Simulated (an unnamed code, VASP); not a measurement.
## Two plane-wave programs on Ru

```
Ru
1.0
     4.26787    0.00000    0.00000
    -2.13393    3.69608    0.00000
     0.00000    0.00000    2.68241
Ru
3
Direct
  0.00000 0.00000 0.00000
  0.33333 0.66667 0.50000
  0.66667 0.33333 0.50000
```

Alike in both runs: functional PBE; k mesh 12 × 12 × 16; no spin polarisation.

The unnamed code relaxed the structure, and its values are those at the end. VASP's run is a single point on that final structure, the one shown.

|  | VASP | unnamed code |
| --- | --- | --- |
| version | VASP 6.6.1 | unnamed code |
| potentials or method | VASP PAW PBE potentials, release 64 (Ru_pv) | scalar-relativistic, plane waves, PAW |
| plane-wave cutoff (eV) | 520 | 420 |
| occupations | methfessel-paxton of order 1, width 0.1 eV | cold, width 0.025 eV |
| valence electrons in the cell | 42 | 48 |

|  | VASP | unnamed code | unnamed code less VASP |
| --- | --- | --- | --- |
| gap on the k mesh at the Fermi level (eV) | none | none | - |
| pressure (GPa) | 0.0 | 0.0 | +0.02 |

A gap of «none» marks a metal or a gap that the smearing closes. VASP's potentials hold 42 valence electrons a cell and the unnamed code's 48, so a difference there can come from the potentials and not from the codes.

Run times:

- unnamed code: 48 s of wall time on 1 thread of an Arm Neoverse V2, started by `dft run input.yaml --threads 1 --pin off --max-ram 2560MiB --backend cpu --events-out ev --progress --plain --runs-dir out`.

Each time is that of a single run on a shared host, so it is rough. The unnamed code's time covers its whole relaxation, of 5 steps. The unnamed code was a development build. These times show the scale of the cost.
